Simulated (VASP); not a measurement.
Al4Ga3: single point with PBE

Crystal: Al4Ga3.

```xyz
7
Lattice="5.3468 0.0000 0.0000 0.0000 5.3468 0.0000 0.0000 0.0000 5.3468" Properties=species:S:1:pos:R:3 pbc="T T T"
Al    2.6734    0.0000    0.0000
Al    0.0000    2.6734    0.0000
Al    0.0000    0.0000    2.6734
Al    0.0000    0.0000    0.0000
Ga    0.0000    2.6734    2.6734
Ga    2.6734    0.0000    2.6734
Ga    2.6734    2.6734    0.0000
```

The cell was generated, and may not be a known phase.

```
Program             : VASP 6.6.1
Task                : single point
Functional          : PBE
Potentials or basis : VASP PAW PBE potentials, release 64 (Al, Ga_d)
Cutoff              : 500 eV
k mesh              : 3 × 3 × 3
Occupations         : gaussian, width 0.2 eV
Spin                : no spin polarisation
```

```yaml
Pressure: 0.3 GPa
Band_gap_on_the_k_mesh: zero (an odd number of electrons rules out a gap without spin polarisation)
```

Levels at points of the mesh, in eV from the Fermi level:
```csv
k point,band 24,band 25,band 26,band 27,band 28,band 29
"(0.00, 0.00, 0.00)",-0.71,-0.71,-0.64,-0.64,0.60,0.60
```

It took 25 s on 1 thread of Intel(R) Xeon(R) Processor (Emerald Rapids), on a shared host, peak memory 0.24 GiB.

Caveat: the k points lie up to 0.39 Å⁻¹ apart, too coarse for converged energies and pressures of a metal.
